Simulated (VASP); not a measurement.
**PaSi: single point with PBEsol**

Crystal: PaSi.

```xyz
2
Lattice="0.0000 2.8248 2.8248 2.8248 0.0000 2.8248 2.8248 2.8248 0.0000" Properties=species:S:1:pos:R:3 pbc="T T T"
Pa    2.8248    2.8248    2.8248
Si    0.0000    0.0000    0.0000
```

| Item | Value |
| --- | --- |
| Program | VASP 6.6.1 |
| Task | single point |
| Functional | PBEsol |
| Potentials or basis | VASP PAW PBE potentials, release 64 (Pa, Si) |
| Cutoff | 520 eV |
| k mesh | 10 × 10 × 10 |
| Occupations | gaussian, width 0.05 eV |
| Spin | collinear spin |
| Starting moments | [2.0, 0.0] μB |
| Dipole correction | no |
| Further INCAR settings | ALGO = Fast; EDIFF = 1e-06; NBANDS = 20 |

- Pressure: 4.5 GPa
- Net moment: 0.00 μB per cell
- Valence electrons inside the program's atomic spheres: Pa 10.65; Si 1.80

Levels at points of the mesh, in eV from the Fermi level:
Spin up:
```csv
k point,band 7,band 8,band 9,band 10,band 11,band 12
"(0.00, 0.00, 0.00)",-0.61,-0.61,0.40,0.50,0.50,0.50
"(0.50, 0.00, 0.00)",-2.02,-2.02,0.41,0.62,0.62,1.16
"(0.50, 0.50, 0.00)",-0.33,-0.33,-0.17,0.85,1.05,1.10
```
Spin down:
| k point | band 7 | band 8 | band 9 | band 10 | band 11 | band 12 |
| --- | --- | --- | --- | --- | --- | --- |
| (0.00, 0.00, 0.00) | -0.61 | -0.61 | 0.40 | 0.50 | 0.50 | 0.50 |
| (0.50, 0.00, 0.00) | -2.02 | -2.02 | 0.41 | 0.62 | 0.62 | 1.16 |
| (0.50, 0.50, 0.00) | -0.33 | -0.33 | -0.17 | 0.85 | 1.05 | 1.10 |

It took 2.1 min on 1 thread of Intel(R) Xeon(R) Platinum 8259CL CPU @ 2.50GHz (Skylake/Cascade Lake), with other jobs on the host, peak memory 0.25 GiB.

Caveat: the cell stands under pressure; the PAW data sets were made with another functional, which shifts forces and pressure a little; spin-orbit coupling is left out, which moves the levels of the heavy elements.
